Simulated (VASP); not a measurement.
# SiPdRu5 (F-43m) in VASP: notebook

SiPdRu5 is run at these levels: PBE; tasks: single point.

Program: VASP 6.6.1. These are calculated values, not measurements. Logs are shortened: lines on timing, memory, paths and dates and some standing lists are left out, and cuts for length are marked.

**1. The cell of the first run**

Symmetry: F-43m, No. 216, cubic system. Conventional cell: a = 8.242 Å, b = 8.242 Å, c = 8.242 Å, α = 90.00°, β = 90.00°, γ = 90.00°. Si (site symmetry -43m) has 4 Ru at 2.10 Å within 2.8 Å. Within 4.4 Å of Ru (site symmetry -43m) lie 12 Ru at 3.38 Å and 4 Pd at 3.57 Å and 6 Si at 4.12 Å. Within 2.8 Å of Ru (site symmetry 3m) lie 1 Si at 2.10 Å and 3 Ru at 2.40 Å. Pd (site symmetry -43m) has 16 Ru at 3.48 to 3.57 Å and 4 Si at 3.57 Å within 4.6 Å.

The cell was generated, and may not be a known phase.

**2. Single point, PBE**

File INCAR:

```
SYSTEM = SiPdRu5
  ALGO = Normal
  EDIFF = 1E-6
  ENCUT = 500
  GGA = PE
  GGA_COMPAT = .FALSE.
  ISIF = 2
  ISMEAR = 0
  LASPH = .TRUE.
  LCHARG = .FALSE.
  LREAL = .FALSE.
  LWAVE = .FALSE.
  NBANDS = 51
  NELM = 120
  PREC = Accurate
  SIGMA = 0.2
```

File KPOINTS:

```
k-points
0
G
  4 4 4
  0 0 0
```

File POSCAR:

```
SiPdRu5
1.0
    0.0000000000      4.1207659225      4.1207659225
    4.1207659225      0.0000000000      4.1207659225
    4.1207659225      4.1207659225      0.0000000000
Si Ru Pd
1 5 1
Direct
    0.0000000000      0.0000000000      0.0000000000
    0.5000000000      0.5000000000      0.5000000000
    0.1469458039      0.1469458039      0.1469458039
    0.1469458039      0.1469458039      0.5591625882
    0.1469458039      0.5591625882      0.1469458039
    0.5591625882      0.1469458039      0.1469458039
    0.7500000000      0.7500000000      0.7500000000
```

Potentials or basis: VASP PAW PBE potentials, release 64 (Si, Ru_pv, Pd).

Launch:

```bash
cat potpaw_PBE.64/Si/POTCAR potpaw_PBE.64/Ru_pv/POTCAR potpaw_PBE.64/Pd/POTCAR > POTCAR
mpirun -np 1 vasp_std > vasp.out
```

OUTCAR:

```text
SYSTEM = SiPdRu5
   EDIFF = 1E-6
   ENCUT = 500
   GGA = PE
   ISIF = 2
   ISMEAR = 0
   LASPH = .TRUE.
   LREAL = .FALSE.
   NELM = 120
   PREC = Accurate

 ion  position               nearest neighbor table
   1  0.000  0.000  0.000-   3 2.10   4 2.10   5 2.10   6 2.10
   2  0.500  0.500  0.500-
   3  0.147  0.147  0.147-   1 2.10   4 2.40   5 2.40   6 2.40
   4  0.147  0.147  0.559-   1 2.10   3 2.40   5 2.40   6 2.40
   5  0.147  0.559  0.147-   1 2.10   3 2.40   4 2.40   6 2.40
   6  0.559  0.147  0.147-   1 2.10   3 2.40   4 2.40   5 2.40
   7  0.750  0.750  0.750-

  LATTYP: Found a face centered cubic cell.
 ALAT       =     8.2415318450

  Lattice vectors:

 A1 = (   0.0000000000,   4.1207659225,   4.1207659225)
 A2 = (   4.1207659225,   0.0000000000,   4.1207659225)
 A3 = (   4.1207659225,   4.1207659225,   0.0000000000)

Analysis of symmetry for initial positions (statically):
=====================================================================
 Subroutine PRICEL returns:
 Original cell was already a primitive cell.

 Routine SETGRP: Setting up the symmetry group for a
 face centered cubic supercell.

 Subroutine GETGRP returns: Found 24 space group operations
 (whereof 24 operations were pure point group operations)
 out of a pool of 48 trial point group operations.

The static configuration has the point symmetry T_d .

Analysis of symmetry for dynamics (positions and initial velocities):
=====================================================================
 Subroutine PRICEL returns:
 Original cell was already a primitive cell.

 Routine SETGRP: Setting up the symmetry group for a
 face centered cubic supercell.

 Subroutine GETGRP returns: Found 24 space group operations
 (whereof 24 operations were pure point group operations)
 out of a pool of 48 trial point group operations.

The dynamic configuration has the point symmetry T_d .

 Subroutine INISYM returns: Found 24 space group operations
 (whereof 24 operations are pure point group operations),
 and found     1 'primitive' translations

----------------------------------------------------------------------------------------

                                     Primitive cell

  volume of cell :     139.9471

  direct lattice vectors                    reciprocal lattice vectors
     0.000000000  4.120765923  4.120765923    -0.121336666  0.121336666  0.121336666
     4.120765923  0.000000000  4.120765923     0.121336666 -0.121336666  0.121336666
     4.120765923  4.120765923  0.000000000     0.121336666  0.121336666 -0.121336666

  length of vectors
     5.827643055  5.827643055  5.827643055     0.210161271  0.210161271  0.210161271

  position of ions in fractional coordinates (direct lattice)
     0.000000000  0.000000000  0.000000000
     0.500000000  0.500000000  0.500000000
     0.146945804  0.146945804  0.146945804
     0.146945804  0.146945804  0.559162588
     0.146945804  0.559162588  0.146945804
     0.559162588  0.146945804  0.146945804
     0.750000000  0.750000000  0.750000000

  ion indices of the primitive-cell ions
   primitive index   ion index
                 1           1
                 2           2
                 3           3
                 4           4
                 5           5
                 6           6
                 7           7

----------------------------------------------------------------------------------------

 KPOINTS: k-points

Automatic generation of k-mesh.
 Grid dimensions read from file:
 generate k-points for:    4    4    4

 Generating k-lattice:

  Cartesian coordinates                     Fractional coordinates (reciprocal lattice)
    -0.030334167  0.030334167  0.030334167     0.250000000  0.000000000  0.000000000
     0.030334167 -0.030334167  0.030334167     0.000000000  0.250000000  0.000000000
     0.030334167  0.030334167 -0.030334167     0.000000000  0.000000000  0.250000000

  Length of vectors
     0.052540318  0.052540318  0.052540318

  Shift w.r.t. Gamma in fractional coordinates (k-lattice)
     0.000000000  0.000000000  0.000000000

 Subroutine IBZKPT returns following result:
 ===========================================

 Found      8 irreducible k-points:

 Following reciprocal coordinates:
            Coordinates               Weight
  0.000000  0.000000  0.000000      1.000000
  0.250000  0.000000  0.000000      8.000000
  0.500000  0.000000  0.000000      4.000000
  0.250000  0.250000  0.000000      6.000000
  0.500000  0.250000  0.000000     24.000000
 -0.250000  0.250000  0.000000     12.000000
  0.500000  0.500000  0.000000      3.000000
 -0.250000  0.500000  0.250000      6.000000
   k-points           NKPTS =      8   k-points in BZ     NKDIM =      8   number of bands    NBANDS=     51
   number of dos      NEDOS =    301   number of ions     NIONS =      7
   total plane-waves  NPLWV = 110592
   dimension x,y,z NGX =    48 NGY =   48 NGZ =   48
   dimension x,y,z NGXF=    96 NGYF=   96 NGZF=   96
   ions per type =               1   5   1
   NGX,Y,Z   is equivalent  to a cutoff of  13.69, 13.69, 13.69 a.u.
   NGXF,Y,Z  is equivalent  to a cutoff of  27.39, 27.39, 27.39 a.u.
 SYSTEM =  SiPdRu5
   PREC   = accura    normal or accurate (medium, high low for compatibility)
   ISTART =      0    job   : 0-new  1-cont  2-samecut
   ICHARG =      2    charge: 1-file 2-atom 10-const
   ISPIN  =      1    spin polarized calculation?
   LNONCOLLINEAR =      F non collinear calculations
   LSORBIT =      F    spin-orbit coupling
   LASPH  =      T    aspherical Exc in radial PAW
   ENCUT  =  500.0 eV  36.75 Ry    6.06 a.u.  10.63 10.63 10.63*2*pi/ulx,y,z
   NELM   =    120;   NELMIN=  2; NELMDL= -5     # of ELM steps
   EDIFF  = 0.1E-05   stopping-criterion for ELM
   LREAL  =      F    real-space projection
   EDIFFG = 0.1E-04   stopping-criterion for IOM
   NSW    =      0    number of steps for IOM
   IBRION =     -1    ionic relax: 0-MD 1-quasi-New 2-CG
   NFREE  =      0    steps in history (QN), initial steepest desc. (CG)
   ISIF   =      2    stress and relaxation
   ISYM   =      2    0-nonsym 1-usesym 2-fastsym
   POTIM  = 0.5000    time-step for ionic-motion
   TEBEG  =    0.0;   TEEND  =   0.0 temperature during run
   PSTRESS=    0.0 pullay stress
   NELECT =      84.0000    total number of electrons
   NUPDOWN=      -1.0000    fix difference up-down
   EMIN   =  10.00;   EMAX   =-10.00  energy-range for DOS
   EFERMI =   0.00;   METHOD = LEGACY
   ISMEAR =     0;   SIGMA  =   0.20  broadening in eV -4-tet -1-fermi 0-gaus
   EFERMI_NEDOS =   21; number of points for ismear=-14 and -15
   IALGO  =     38    algorithm
   IMIX   =      4    mixing-type and parameters
     AMIX     =   0.40;   BMIX     =  1.00
     AMIX_MAG =   1.60;   BMIX_MAG =  1.00
  volume/ion in A,a.u.               =      19.99       134.92
  Fermi-wavevector in a.u.,A,eV,Ry     =   1.380956  2.609629 25.946864  1.907041
  Thomas-Fermi vector in A             =   2.505785
   LORBIT       =      0    0 simple, 1 ext, 2 COOP (PROOUT), +10 PAW based schemes
   GGA     = PE    functional components
   LHFCALC =     F    Hartree Fock is set to
   AEXX    =    0.0000 exact exchange contribution
   IVDW    =     0    specifies the selected vdW correction
   LEPSILON=     F    determine dielectric tensor
   LRPA    =     F    only Hartree local field effects (RPA)
 non-spin polarized calculation
 Gauss-broadening in eV      SIGMA  =   0.20
  energy-cutoff  :      500.00
  volume of cell :      139.95
 maximum number of plane-waves:      3584
 NGX is ok and might be reduce to    48

 number of electron      84.0000008 magnetization

 Free energy of the ion-electron system (eV)
  ---------------------------------------------------
  ext. energy  EPLUGINS =         0.00000000
  ---------------------------------------------------
  free energy    TOTEN  =       -43.93882313 eV

  energy without entropy =      -43.51941347  energy(sigma->0) =      -43.72911830

 E-fermi :   6.4788     XC(G=0): -11.1974

 val. band max:        6.4771391496   @ k =  -0.2500   0.5000   0.2500
 cond. band min:       6.4823673823   @ k =   0.2500   0.0000   0.0000
 fundamental gap:      0.0052282327
 Fermi energy:         6.4787666258

 k-point     1 :       0.0000    0.0000    0.0000
  band No.  band energies     occupation
      1     -37.2522      2.00000
      2     -36.4437      2.00000
      3     -36.4437      2.00000
      4     -36.4437      2.00000
      5     -36.1203      2.00000
      6     -36.1203      2.00000
[... 43 lines left out ...]
     50       8.5397      0.00000
     51      10.0308      0.00000

 k-point     2 :       0.2500    0.0000    0.0000
  band No.  band energies     occupation
      1     -37.2385      2.00000
      2     -36.4443      2.00000
      3     -36.4389      2.00000
      4     -36.4389      2.00000
      5     -36.1179      2.00000
      6     -36.1179      2.00000
[... 43 lines left out ...]
     50       9.2821      0.00000
     51      10.0933      0.00000

 k-point     3 :       0.5000    0.0000    0.0000
  band No.  band energies     occupation
      1     -37.2245      2.00000
      2     -36.4451      2.00000
      3     -36.4341      2.00000
      4     -36.4341      2.00000
      5     -36.1153      2.00000
      6     -36.1153      2.00000
[... 43 lines left out ...]
     50       9.4942      0.00000
     51       9.8650      0.00000

 k-point     4 :       0.2500    0.2500    0.0000
  band No.  band energies     occupation
      1     -37.2338      2.00000
      2     -36.4499      2.00000
      3     -36.4346      2.00000
      4     -36.4346      2.00000
      5     -36.1198      2.00000
      6     -36.1146      2.00000
[... 43 lines left out ...]
     50       8.7755      0.00000
     51       9.1031      0.00000

 k-point     5 :       0.5000    0.2500    0.0000
  band No.  band energies     occupation
      1     -37.2196      2.00000
      2     -36.4516      2.00000
      3     -36.4297      2.00000
      4     -36.4291      2.00000
      5     -36.1175      2.00000
      6     -36.1121      2.00000
[... 43 lines left out ...]
     50       8.7364      0.00000
     51      10.2697      0.00000

 k-point     6 :      -0.2500    0.2500    0.0000
  band No.  band energies     occupation
      1     -37.2244      2.00000
      2     -36.4483      2.00000
      3     -36.4340      2.00000
      4     -36.4311      2.00000
      5     -36.1157      2.00000
      6     -36.1155      2.00000
[... 43 lines left out ...]
     50       9.2025      0.00000
     51      10.3600      0.00000

 k-point     7 :       0.5000    0.5000    0.0000
  band No.  band energies     occupation
      1     -37.2147      2.00000
      2     -36.4568      2.00000
      3     -36.4253      2.00000
      4     -36.4253      2.00000
      5     -36.1192      2.00000
      6     -36.1086      2.00000
[... 43 lines left out ...]
     50       8.6503      0.00000
     51       8.9405      0.00000

 k-point     8 :      -0.2500    0.5000    0.2500
  band No.  band energies     occupation
      1     -37.2147      2.00000
      2     -36.4534      2.00000
      3     -36.4290      2.00000
      4     -36.4253      2.00000
      5     -36.1169      2.00000
      6     -36.1113      2.00000
[... 43 lines left out ...]
     50      10.2740      0.00000
     51      10.6350      0.00000

------------------------ aborting loop because EDIFF is reached ----------------------------------------

  FORCE on cell =-STRESS in cart. coord.  units (eV):
  Direction    XX          YY          ZZ          XY          YZ          ZX
  --------------------------------------------------------------------------------------
  -------------------------------------------------------------------------------------
  Total        0.8495507      0.8495507      0.8495507      0.0000000      0.0000000     -0.0000000
  in kB        9.7260395      9.7260395      9.7260395      0.0000000      0.0000000     -0.0000000
  external PRESSURE =       9.7260395 kB  Pullay stress =       0.0000000 kB

 VOLUME and BASIS-vectors are now :
 -----------------------------------------------------------------------------
  energy-cutoff  :      500.00
  volume of cell :      139.95
      direct lattice vectors                 reciprocal lattice vectors
     0.000000000  4.120765923  4.120765923    -0.121336666  0.121336666  0.121336666
     4.120765923  0.000000000  4.120765923     0.121336666 -0.121336666  0.121336666
     4.120765923  4.120765923  0.000000000     0.121336666  0.121336666 -0.121336666

 POSITION                                       TOTAL-FORCE (eV/Angst)
 -----------------------------------------------------------------------------------
      0.00000      0.00000      0.00000         0.000000      0.000000      0.000000
      4.12077      4.12077      4.12077         0.000000      0.000000      0.000000
      1.21106      1.21106      1.21106         0.007975      0.007975      0.007975
      2.90971      2.90971      1.21106        -0.007975     -0.007975      0.007975
      2.90971      1.21106      2.90971        -0.007975      0.007975     -0.007975
      1.21106      2.90971      2.90971         0.007975     -0.007975     -0.007975
      6.18115      6.18115      6.18115         0.000000      0.000000      0.000000
 -----------------------------------------------------------------------------------
    total drift:                                0.000002      0.000002      0.000002

  FREE ENERGIE OF THE ION-ELECTRON SYSTEM (eV)
  ---------------------------------------------------
  free  energy   TOTEN  =       -43.9388231309 eV

  energy  without entropy=      -43.5194134688  energy(sigma->0) =      -43.72911830
```

Wall time 90 s (1 thread of Intel Xeon (Emerald Rapids), shared host); peak memory 0.33 GiB.

Results:

- Free energy: -43.9388 eV
- Pressure: 1.0 GPa
- Largest force: 0.014 eV/Å
- Band gap on the k mesh: zero (bands 42 and 43 overlap by 0.01 eV)

Forces on the atoms (eV/Å):
```
Si   0.000  0.000  0.000
Ru   0.000  0.000  0.000
Ru   0.008  0.008  0.008
Ru  -0.008 -0.008  0.008
Ru  -0.008  0.008 -0.008
Ru   0.008 -0.008 -0.008
Pd   0.000  0.000  0.000
```

[end of part 1 of 2]

The gap in the log of VASP goes by the Fermi energy; the results here count the filled bands.